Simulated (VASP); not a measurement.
# Ti in VASP: single point with PBE

Aim: the single point of Ti with PBE.

Program: VASP 6.6.1. These are calculated values, not measurements. Logs are shortened: lines on timing, memory, paths and dates and some standing lists are left out, and cuts for length are marked.

### Step 1. The cell of the first run

The cell holds a slab with vacuum, 4 atoms: a = 2.936 Å, b = 2.936 Å, c = 28.020 Å, α = 90.00°, β = 90.00°, γ = 120.00°.

### Step 2. Single point, PBE

The input, INCAR:

```
PREC = Accurate ; ENCUT = 400
EDIFF = 1E-6 ; ISMEAR = 1
SIGMA = 0.1 ; LREAL = False
LASPH = True ; NELM = 120
ALGO = Normal ; ISIF = 2
LWAVE = False ; LCHARG = True
LDIPOL = True ; IDIPOL = 3
DIPOL = 0.5 0.5 0.335 ; GGA = PE
LELF = True ; LVHAR = True
LVACPOTAV = True ; NBANDS = 32
GGA_COMPAT = False ; NELMDL = -8
```

The input, KPOINTS:

```
regular mesh
0
Gamma
  15 15 1
```

The input, POSCAR:

```
Ti
1.0
    2.9363250569      0.0000000000      0.0000000000
   -1.4681625285      2.5429320930      0.0000000000
    0.0000000000      0.0000000000     28.0200080971
Ti
4
Direct
    0.3333333333      0.6666666667      0.2141327004
    0.6666666667      0.3333333333      0.2913015440
    0.3333333333      0.6666666667      0.3774008842
    0.6666666667      0.3333333333      0.4583693202
```

Potentials or basis: VASP PAW PBE potentials, release 64 (Ti_sv).

Command:

```
cat potpaw_PBE.64/Ti_sv/POTCAR > POTCAR
mpirun -np 1 vasp_std > vasp.out
```

OUTCAR:

```text
PREC = Accurate
   ENCUT = 400
   EDIFF = 1E-6
   ISMEAR = 1
   LREAL = False
   LASPH = True
   NELM = 120
   ISIF = 2
   GGA = PE
   NELMDL = -8

 ion  position               nearest neighbor table
   1  0.333  0.667  0.214-   2 2.75   2 2.75   2 2.75
   2  0.667  0.333  0.291-   1 2.75   1 2.75   1 2.75
   3  0.333  0.667  0.377-   4 2.83   4 2.83   4 2.83
   4  0.667  0.333  0.458-   3 2.83   3 2.83   3 2.83

  LATTYP: Found a hexagonal cell.
 ALAT       =     2.9363250569
 C/A-ratio  =     9.5425429931

  Lattice vectors:

 A1 = (   2.9363250569,   0.0000000000,   0.0000000000)
 A2 = (  -1.4681625285,   2.5429320930,   0.0000000000)
 A3 = (   0.0000000000,   0.0000000000,  28.0200080971)

Analysis of symmetry for initial positions (statically):
=====================================================================
 Subroutine PRICEL returns:
 Original cell was already a primitive cell.

 Routine SETGRP: Setting up the symmetry group for a
 hexagonal supercell.

 Subroutine GETGRP returns: Found  6 space group operations
 (whereof  6 operations were pure point group operations)
 out of a pool of 24 trial point group operations.

The static configuration has the point symmetry C_3v.

Analysis of symmetry for dynamics (positions and initial velocities):
=====================================================================
 Subroutine PRICEL returns:
 Original cell was already a primitive cell.

 Routine SETGRP: Setting up the symmetry group for a
 hexagonal supercell.

 Subroutine GETGRP returns: Found  6 space group operations
 (whereof  6 operations were pure point group operations)
 out of a pool of 24 trial point group operations.

The dynamic configuration has the point symmetry C_3v.

 Subroutine INISYM returns: Found  6 space group operations
 (whereof  6 operations are pure point group operations),
 and found     1 'primitive' translations

----------------------------------------------------------------------------------------

                                     Primitive cell

  volume of cell :     209.2219

  direct lattice vectors                    reciprocal lattice vectors
     2.936325057  0.000000000  0.000000000     0.340561750  0.196623418  0.000000000
    -1.468162528  2.542932093  0.000000000     0.000000000  0.393246836  0.000000000
     0.000000000  0.000000000 28.020008097     0.000000000  0.000000000  0.035688783

[... 91 lines left out ...]
   IBRION =     -1    ionic relax: 0-MD 1-quasi-New 2-CG
   NFREE  =      0    steps in history (QN), initial steepest desc. (CG)
   ISIF   =      2    stress and relaxation
   ISYM   =      2    0-nonsym 1-usesym 2-fastsym
   POTIM  = 0.5000    time-step for ionic-motion
   TEBEG  =    0.0;   TEEND  =   0.0 temperature during run
   PSTRESS=    0.0 pullay stress
   NELECT =      48.0000    total number of electrons
   NUPDOWN=      -1.0000    fix difference up-down
   EMIN   =  10.00;   EMAX   =-10.00  energy-range for DOS
   EFERMI =   0.00;   METHOD = LEGACY
   ISMEAR =     1;   SIGMA  =   0.10  broadening in eV -4-tet -1-fermi 0-gaus
   EFERMI_NEDOS =   21; number of points for ismear=-14 and -15
   IALGO  =     38    algorithm
   IMIX   =      4    mixing-type and parameters
     AMIX     =   0.40;   BMIX     =  1.00
     AMIX_MAG =   1.60;   BMIX_MAG =  1.00
  volume/ion in A,a.u.               =      52.31       352.97
  Fermi-wavevector in a.u.,A,eV,Ry     =   1.002196  1.893877 13.665661  1.004398
  Thomas-Fermi vector in A             =   2.134668
   LORBIT       =      0    0 simple, 1 ext, 2 COOP (PROOUT), +10 PAW based schemes
   GGA     = PE    functional components
   LHFCALC =     F    Hartree Fock is set to
   AEXX    =    0.0000 exact exchange contribution
   IVDW    =     0    specifies the selected vdW correction
   LEPSILON=     F    determine dielectric tensor
   LRPA    =     F    only Hartree local field effects (RPA)
 non-spin polarized calculation
 Methfessel and Paxton  Order N= 1 SIGMA  =   0.10
  energy-cutoff  :      400.00
  volume of cell :      209.22
 maximum number of plane-waves:      3835
 NGX is ok and might be reduce to    20

 dipolmoment           0.000000      0.000000     -0.001105 electrons x Angstroem

 number of electron      48.0000007 magnetization

 dipolmoment           0.000000      0.000000      0.003074 electrons x Angstroem

 Free energy of the ion-electron system (eV)
  ---------------------------------------------------
  ext. energy  EPLUGINS =         0.00000000
  ---------------------------------------------------
  free energy    TOTEN  =       -29.45660354 eV

  energy without entropy =      -29.45657025  energy(sigma->0) =      -29.45659245

 E-fermi :  -0.0973     XC(G=0):  -4.5714

 val. band max:       -0.1005721462   @ k =   0.4000   0.2000   0.0000
 cond. band min:      -0.0865094034   @ k =   0.3333   0.0667   0.0000
 fundamental gap:      0.0140627429
 Fermi energy:        -0.0972966974

 k-point     1 :       0.0000    0.0000    0.0000
  band No.  band energies     occupation
      1     -57.0518      2.00000
      2     -56.9967      2.00000
      3     -56.8486      2.00000
      4     -56.7658      2.00000
      5     -33.5378      2.00000
      6     -33.4621      2.00000
[... 829 lines left out ...]
     31       1.9849      0.00000
     32       2.5170      0.00000

 [... further k-points ...]

------------------------ aborting loop because EDIFF is reached ----------------------------------------

  FORCE on cell =-STRESS in cart. coord.  units (eV):
  Direction    XX          YY          ZZ          XY          YZ          ZX
  --------------------------------------------------------------------------------------
  -------------------------------------------------------------------------------------
  Total       -1.2242734     -1.2242734     -1.4739130      0.0000000      0.0000000     -0.0000000
  in kB       -9.3752280     -9.3752280    -11.2869158      0.0000000      0.0000000     -0.0000000
  external PRESSURE =     -10.0124573 kB  Pullay stress =       0.0000000 kB

 VOLUME and BASIS-vectors are now :
 -----------------------------------------------------------------------------
  energy-cutoff  :      400.00
  volume of cell :      209.22
      direct lattice vectors                 reciprocal lattice vectors
     2.936325057  0.000000000  0.000000000     0.340561750  0.196623418  0.000000000
    -1.468162528  2.542932093  0.000000000     0.000000000  0.393246836  0.000000000
     0.000000000  0.000000000 28.020008097     0.000000000  0.000000000  0.035688783

 POSITION                                       TOTAL-FORCE (eV/Angst)
 -----------------------------------------------------------------------------------
     -0.00000      1.69529      6.00000        -0.000000      0.000000      0.016707
      1.46816      0.84764      8.16227        -0.000000      0.000000     -0.040044
     -0.00000      1.69529     10.57478         0.000000     -0.000000      0.505954
      1.46816      0.84764     12.84351         0.000000     -0.000000     -0.482617
 -----------------------------------------------------------------------------------
    total drift:                                0.000000      0.000000      0.001091

  FREE ENERGIE OF THE ION-ELECTRON SYSTEM (eV)
  ---------------------------------------------------
  free  energy   TOTEN  =       -29.4566035433 eV

  energy  without entropy=      -29.4565702499  energy(sigma->0) =      -29.45659245

 vacuum level on the upper side and lower side of the slab         4.408         4.333
```

stdout:

```text
POSCAR found type information on POSCAR Ti
 POSCAR found :  1 types and       4 ions
 scaLAPACK will be used
 LDA part: xc-table for (Slater+PW92), standard interpolation
 POSCAR, INCAR and KPOINTS ok, starting setup
 FFT: planning ... GRIDC
 FFT: planning ... GRID_SOFT
 FFT: planning ... GRID
 WAVECAR not read
 entering main loop
 -----------------------------------------------------------------------------
|                                                                             |
|           W    W    AA    RRRRR   N    N  II  N    N   GGGG   !!!           |
|           W    W   A  A   R    R  NN   N  II  NN   N  G    G  !!!           |
|           W    W  A    A  R    R  N N  N  II  N N  N  G       !!!           |
|           W WW W  AAAAAA  RRRRR   N  N N  II  N  N N  G  GGG   !            |
|           WW  WW  A    A  R   R   N   NN  II  N   NN  G    G                |
|           W    W  A    A  R    R  N    N  II  N    N   GGGG   !!!           |
|                                                                             |
|     Did not find any points to average over, which means that no vacuum     |
|     field-free region was found. Please increase the size of  your cell     |
|     in the dimension of the dipole correction to obtain accurate            |
|     workfunction values.                                                    |
|                                                                             |
 -----------------------------------------------------------------------------
```

It took 6.2 min on 1 thread of Intel Xeon 8481C, shared host; peak memory 0.3 GiB.

What came out:

```yaml
Free_energy: -29.4566 eV
Largest_force: 0.506 eV/Å
Band_gap_on_the_k_mesh: zero (bands 24 and 25 overlap by 1.09 eV)
```

Forces on the atoms (eV/Å):
```
Ti   0.000  0.000  0.017
Ti   0.000  0.000 -0.040
Ti   0.000  0.000  0.506
Ti   0.000  0.000 -0.483
```
